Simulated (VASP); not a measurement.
# Hf (Im-3m) in VASP: notebook

Runs on Hf. Level: PBEsol. Tasks: single point, relaxation of cell and atoms.

All numbers are computed with VASP 6.6.1; they aren't measurements. Logs are shortened: lines on timing, memory, paths and dates and some standing lists are left out, and cuts for length are marked.

### 1 The cell of the first run

Symmetry: Im-3m, No. 229, cubic system. Conventional cell: a = 3.495 Å, b = 3.495 Å, c = 3.495 Å, α = 90.00°, β = 90.00°, γ = 90.00°. Hf (site symmetry m-3m) has 14 Hf at 3.03 to 3.50 Å within 4.0 Å.

### 2 Single point, PBEsol

Contents of INCAR:

```
ALGO = Normal
EDIFF = 1E-6
ENCUT = 520
GGA = PS
ISIF = 2
ISMEAR = 0
LASPH = T
LCHARG = T
LELF = T
LREAL = F
LVHAR = T
LWAVE = F
NBANDS = 11
NELM = 60
PREC = Accurate
SIGMA = 0.1
```

Contents of KPOINTS:

```
k-points
0
Gamma
  8 8 8
```

Contents of POSCAR:

```
Hf
1.0
   -1.7475627138      1.7475627138      1.7475627138
    1.7475627138     -1.7475627138      1.7475627138
    1.7475627138      1.7475627138     -1.7475627138
Hf
1
Direct
    0.0000000000      0.0000000000      0.0000000000
```

Potentials or basis: VASP PAW PBE potentials, release 64 (Hf_pv).

The run is started by

```console
cat potpaw_PBE.64/Hf_pv/POTCAR > POTCAR
mpirun -np 1 vasp_std > vasp.out
```

OUTCAR:

```text
EDIFF = 1E-6
   ENCUT = 520
   GGA = PS
   ISIF = 2
   ISMEAR = 0
   LASPH = T
   LREAL = F
   NELM = 60
   PREC = Accurate

 ion  position               nearest neighbor table
   1  0.000  0.000  0.000-

  LATTYP: Found a body centered cubic cell.
 ALAT       =     3.4951254276

  Lattice vectors:

 A1 = (  -1.7475627138,   1.7475627138,   1.7475627138)
 A2 = (   1.7475627138,  -1.7475627138,   1.7475627138)
 A3 = (   1.7475627138,   1.7475627138,  -1.7475627138)

Analysis of symmetry for initial positions (statically):
=====================================================================
 Subroutine PRICEL returns:
 Original cell was already a primitive cell.

 Routine SETGRP: Setting up the symmetry group for a
 body centered cubic supercell.

 Subroutine GETGRP returns: Found 48 space group operations
[... 9 lines left out ...]

 Routine SETGRP: Setting up the symmetry group for a
 body centered cubic supercell.

 Subroutine GETGRP returns: Found 48 space group operations
[... 11 lines left out ...]
                                     Primitive cell

  volume of cell :      21.3481

  direct lattice vectors                    reciprocal lattice vectors
    -1.747562714  1.747562714  1.747562714     0.000000000  0.286112765  0.286112765
     1.747562714 -1.747562714  1.747562714     0.286112765  0.000000000  0.286112765
     1.747562714  1.747562714 -1.747562714     0.286112765  0.286112765  0.000000000

  length of vectors
     3.026867410  3.026867410  3.026867410     0.404624553  0.404624553  0.404624553

  position of ions in fractional coordinates (direct lattice)
     0.000000000  0.000000000  0.000000000

  ion indices of the primitive-cell ions
   primitive index   ion index
                 1           1

----------------------------------------------------------------------------------------

 KPOINTS: k-points

Automatic generation of k-mesh.
 Grid dimensions read from file:
 generate k-points for:    8    8    8

 Generating k-lattice:

  Cartesian coordinates                     Fractional coordinates (reciprocal lattice)
     0.000000000  0.035764096  0.035764096     0.125000000  0.000000000  0.000000000
     0.035764096  0.000000000  0.035764096     0.000000000  0.125000000  0.000000000
     0.035764096  0.035764096  0.000000000     0.000000000  0.000000000  0.125000000

  Length of vectors
     0.050578069  0.050578069  0.050578069

  Shift w.r.t. Gamma in fractional coordinates (k-lattice)
     0.000000000  0.000000000  0.000000000

 Subroutine IBZKPT returns following result:
 ===========================================

 Found     29 irreducible k-points:

 Following reciprocal coordinates:
            Coordinates               Weight
  0.000000  0.000000  0.000000      1.000000
  0.125000  0.000000  0.000000     12.000000
  0.250000  0.000000  0.000000     12.000000
  0.375000  0.000000  0.000000     12.000000
  0.500000  0.000000  0.000000      6.000000
  0.125000  0.125000  0.000000     24.000000
[... 16 lines left out ...]
 -0.250000  0.250000  0.250000      6.000000
 -0.375000  0.375000  0.250000     24.000000
 [... further k-points ...]
   k-points           NKPTS =     29   k-points in BZ     NKDIM =     29   number of bands    NBANDS=     11
   number of dos      NEDOS =    301   number of ions     NIONS =      1
   total plane-waves  NPLWV =  13824
   dimension x,y,z NGX =    24 NGY =   24 NGZ =   24
   dimension x,y,z NGXF=    48 NGYF=   48 NGZF=   48
   ions per type =               1
   NGX,Y,Z   is equivalent  to a cutoff of  13.18, 13.18, 13.18 a.u.
   NGXF,Y,Z  is equivalent  to a cutoff of  26.36, 26.36, 26.36 a.u.
 SYSTEM =  unknown system
   PREC   = accura    normal or accurate (medium, high low for compatibility)
   ISTART =      0    job   : 0-new  1-cont  2-samecut
   ICHARG =      2    charge: 1-file 2-atom 10-const
   ISPIN  =      1    spin polarized calculation?
   LNONCOLLINEAR =      F non collinear calculations
   LSORBIT =      F    spin-orbit coupling
   LASPH  =      T    aspherical Exc in radial PAW
   ENCUT  =  520.0 eV  38.22 Ry    6.18 a.u.   5.63  5.63  5.63*2*pi/ulx,y,z
   NELM   =     60;   NELMIN=  2; NELMDL= -5     # of ELM steps
   EDIFF  = 0.1E-05   stopping-criterion for ELM
   LREAL  =      F    real-space projection
   EDIFFG = 0.1E-04   stopping-criterion for IOM
   NSW    =      0    number of steps for IOM
   IBRION =     -1    ionic relax: 0-MD 1-quasi-New 2-CG
   NFREE  =      0    steps in history (QN), initial steepest desc. (CG)
   ISIF   =      2    stress and relaxation
   ISYM   =      2    0-nonsym 1-usesym 2-fastsym
   POTIM  = 0.5000    time-step for ionic-motion
   TEBEG  =    0.0;   TEEND  =   0.0 temperature during run
   PSTRESS=    0.0 pullay stress
   NELECT =      10.0000    total number of electrons
   NUPDOWN=      -1.0000    fix difference up-down
   EMIN   =  10.00;   EMAX   =-10.00  energy-range for DOS
   EFERMI =   0.00;   METHOD = LEGACY
   ISMEAR =     0;   SIGMA  =   0.10  broadening in eV -4-tet -1-fermi 0-gaus
   EFERMI_NEDOS =   21; number of points for ismear=-14 and -15
   IALGO  =     38    algorithm
   IMIX   =      4    mixing-type and parameters
     AMIX     =   0.40;   BMIX     =  1.00
     AMIX_MAG =   1.60;   BMIX_MAG =  1.00
  volume/ion in A,a.u.               =      21.35       144.06
  Fermi-wavevector in a.u.,A,eV,Ry     =   1.271419  2.402634 21.993906  1.616507
  Thomas-Fermi vector in A             =   2.404353
   LORBIT       =      0    0 simple, 1 ext, 2 COOP (PROOUT), +10 PAW based schemes
   GGA     = PS    functional components
   LHFCALC =     F    Hartree Fock is set to
   AEXX    =    0.0000 exact exchange contribution
   IVDW    =     0    specifies the selected vdW correction
   LEPSILON=     F    determine dielectric tensor
   LRPA    =     F    only Hartree local field effects (RPA)
 non-spin polarized calculation
 Gauss-broadening in eV      SIGMA  =   0.10
  energy-cutoff  :      520.00
  volume of cell :       21.35
 maximum number of plane-waves:       603
 NGX is ok and might be reduce to    24
   NGX = 11   NGY = 11   NGZ = 11

 number of electron      10.0000000 magnetization

 number of electron       9.9999998 magnetization

 Free energy of the ion-electron system (eV)
  ---------------------------------------------------
  ext. energy  EPLUGINS =         0.00000000
  ---------------------------------------------------
  free energy    TOTEN  =       -10.34547681 eV

  energy without entropy =      -10.33591312  energy(sigma->0) =      -10.34069496

 E-fermi :   4.7012     XC(G=0): -11.6075

 val. band max:        4.6631524720   @ k =  -0.3750   0.3750   0.1250
 cond. band min:       4.7191370326   @ k =   0.2500   0.2500   0.0000
 fundamental gap:      0.0559845605
 Fermi energy:         4.7011646865

 k-point     1 :       0.0000    0.0000    0.0000
  band No.  band energies     occupation
      1     -24.8744      2.00000
      2     -24.8744      2.00000
      3     -24.8744      2.00000
      4      -2.4598      2.00000
      5       6.2729      0.00000
      6       6.2729      0.00000
      7       6.2729      0.00000
      8       9.2069      0.00000
      9       9.2069      0.00000
     10      18.2813      0.00000
     11      18.2813      0.00000

 k-point     2 :       0.1250    0.0000    0.0000
  band No.  band energies     occupation
      1     -25.0255      2.00000
      2     -24.9210      2.00000
      3     -24.8752      2.00000
      4      -1.8630      2.00000
      5       5.8701      0.00000
      6       6.0575      0.00000
      7       6.8737      0.00000
      8       8.6936      0.00000
      9       9.2088      0.00000
     10      18.1383      0.00000
     11      18.7934      0.00000

 k-point     3 :       0.2500    0.0000    0.0000
  band No.  band energies     occupation
      1     -25.3749      2.00000
      2     -25.0319      2.00000
      3     -24.8772      2.00000
      4      -0.3752      2.00000
      5       5.0552      0.00000
      6       5.2708      0.00000
      7       8.5894      0.00000
      8       8.6769      0.00000
      9       9.3626      0.00000
     10      18.1277      0.00000
     11      18.5106      0.00000

 k-point     4 :       0.3750    0.0000    0.0000
  band No.  band energies     occupation
      1     -25.7047      2.00000
      2     -25.1403      2.00000
      3     -24.8793      2.00000
      4       0.9238      2.00000
      5       4.3859      1.99999
      6       5.2492      0.00000
      7       9.1010      0.00000
      8       9.7913      0.00000
      9      11.0686      0.00000
     10      16.4792      0.00000
     11      16.8853      0.00000

 k-point     5 :       0.5000    0.0000    0.0000
  band No.  band energies     occupation
      1     -25.8361      2.00000
      2     -25.1846      2.00000
      3     -24.8802      2.00000
      4       1.2037      2.00000
      5       4.1383      2.00000
      6       6.0126      0.00000
      7       9.0533      0.00000
      8      10.1093      0.00000
      9      12.7671      0.00000
     10      15.4674      0.00000
     11      15.5504      0.00000
[... 211 lines left out ...]
 k-point    21 :      -0.3750   -0.3750    0.1250
  band No.  band energies     occupation
      1     -25.5711      2.00000
      2     -25.5711      2.00000
      3     -25.0617      2.00000
      4       3.6810      2.00000
      5       3.6810      2.00000
      6       3.9319      2.00000
      7       9.4876      0.00000
      8       9.4876      0.00000
      9      13.2695      0.00000
     10      15.9310      0.00000
     11      15.9310      0.00000

 k-point    22 :       0.2500    0.2500    0.2500
  band No.  band energies     occupation
      1     -25.3577      2.00000
      2     -25.3577      2.00000
      3     -25.3577      2.00000
      4       4.0883      2.00000
      5       4.0883      2.00000
      6       4.0883      2.00000
      7      10.2778      0.00000
      8      10.2778      0.00000
      9      10.7799      0.00000
     10      16.6938      0.00000
     11      16.6938      0.00000

 k-point    23 :      -0.2500    0.2500    0.2500
  band No.  band energies     occupation
      1     -25.3937      2.00000
      2     -25.2026      2.00000
      3     -25.2026      2.00000
      4       1.3836      2.00000
      5       4.5597      1.95463
      6       6.5714      0.00000
      7       6.5714      0.00000
      8       8.5065      0.00000
      9       9.9629      0.00000
     10      17.8258      0.00000
     11      18.1892      0.00000

 k-point    24 :      -0.3750    0.3750    0.2500
  band No.  band energies     occupation
      1     -25.5920      2.00000
      2     -25.3199      2.00000
      3     -25.2318      2.00000
      4       2.4628      2.00000
      5       3.5408      2.00000
      6       6.5842      0.00000
      7       7.1157      0.00000
      8      10.0615      0.00000
      9      10.5050      0.00000
     10      17.4348      0.00000
     11      18.1716      0.00000

 [... further k-points ...]
[... 5 lines left out ...]
  --------------------------------------------------------------------------------------
  -------------------------------------------------------------------------------------
  Total       -0.0690665     -0.0690665     -0.0690665      0.0000000     -0.0000000      0.0000000
  in kB       -5.1834569     -5.1834569     -5.1834569      0.0000000     -0.0000000      0.0000000
  external PRESSURE =      -5.1834569 kB  Pullay stress =       0.0000000 kB

 VOLUME and BASIS-vectors are now :
 -----------------------------------------------------------------------------
  energy-cutoff  :      520.00
  volume of cell :       21.35
      direct lattice vectors                 reciprocal lattice vectors
    -1.747562714  1.747562714  1.747562714     0.000000000  0.286112765  0.286112765
     1.747562714 -1.747562714  1.747562714     0.286112765  0.000000000  0.286112765
     1.747562714  1.747562714 -1.747562714     0.286112765  0.286112765  0.000000000

 POSITION                                       TOTAL-FORCE (eV/Angst)
 -----------------------------------------------------------------------------------
      0.00000      0.00000      0.00000         0.000000     -0.000000      0.000000
 -----------------------------------------------------------------------------------
    total drift:                                0.000000      0.000000      0.000000

  FREE ENERGIE OF THE ION-ELECTRON SYSTEM (eV)
  ---------------------------------------------------
  free  energy   TOTEN  =       -10.3454768077 eV

  energy  without entropy=      -10.3359131214  energy(sigma->0) =      -10.34069496
```

Run time: 8.3 s. Hardware: 1 thread of Intel Xeon 8259CL, shared host; peak memory 0.14 GiB.

Results:

```
Free energy            : -10.3455 eV
Pressure               : -0.5 GPa
Band gap on the k mesh : zero (band 5 reaches 6.27 eV, above the bottom of band 6 at 3.93 eV)
```

Caveat: the PAW data sets were made with another functional, which shifts forces and pressure a little; spin-orbit coupling is left out, which moves the levels of the heavy elements.

### 3 Single point, PBEsol

This run uses another cell than the first one, of 21.27 Å³/atom, 0.996 times its volume.

Contents of INCAR:

```
PREC = Accurate
ENCUT = 520
EDIFF = 1E-7
ISMEAR = 0
SIGMA = 0.1
LREAL = False
LASPH = True
NELM = 60
ALGO = Fast
ISIF = 2
LWAVE = False
LCHARG = True
GGA = PS
LELF = True
LVHAR = True
NBANDS = 11
```

Contents of KPOINTS:

```
regular mesh
0
Gamma
  16 16 16
```

Contents of POSCAR:

```
Hf
1.0
   -1.7453348727      1.7453348727      1.7453348727
    1.7453348727     -1.7453348727      1.7453348727
    1.7453348727      1.7453348727     -1.7453348727
Hf
1
Direct
    0.0000000000      0.0000000000      0.0000000000
```

Potentials or basis: VASP PAW PBE potentials, release 64 (Hf_pv).

The run is started by

```console
cat potpaw_PBE.64/Hf_pv/POTCAR > POTCAR
mpirun -np 1 vasp_std > vasp.out
```

Run time: 40 s. Hardware: 1 thread of Intel Xeon 8259CL, shared host; peak memory 0.16 GiB.

The run converged. Its results:

```yaml
Free_energy: -10.3400 eV
Pressure: -0.3 GPa
Band_gap_on_the_k_mesh: zero (band 5 reaches 6.31 eV, above the bottom of band 6 at 3.96 eV)
```

Levels at points of the mesh, in eV from the Fermi level:
```tsv
k point	band 1	band 2	band 3	band 4	band 5	band 6	band 7	band 8	band 9	band 10
(0.00, 0.00, 0.00)	-29.58	-29.58	-29.58	-7.20	1.55	1.55	1.55	4.49	4.49	13.57
(0.50, 0.00, 0.00)	-30.56	-29.90	-29.59	-3.54	-0.60	1.30	4.34	5.40	8.08	10.75
(0.50, 0.50, 0.50)	-30.26	-30.26	-30.26	-2.79	-2.79	7.18	7.18	7.18	7.64	7.64
```

Caveat: the PAW data sets were made with another functional, which shifts forces and pressure a little; spin-orbit coupling is left out, which moves the levels of the heavy elements.

[end of part 1 of 2]
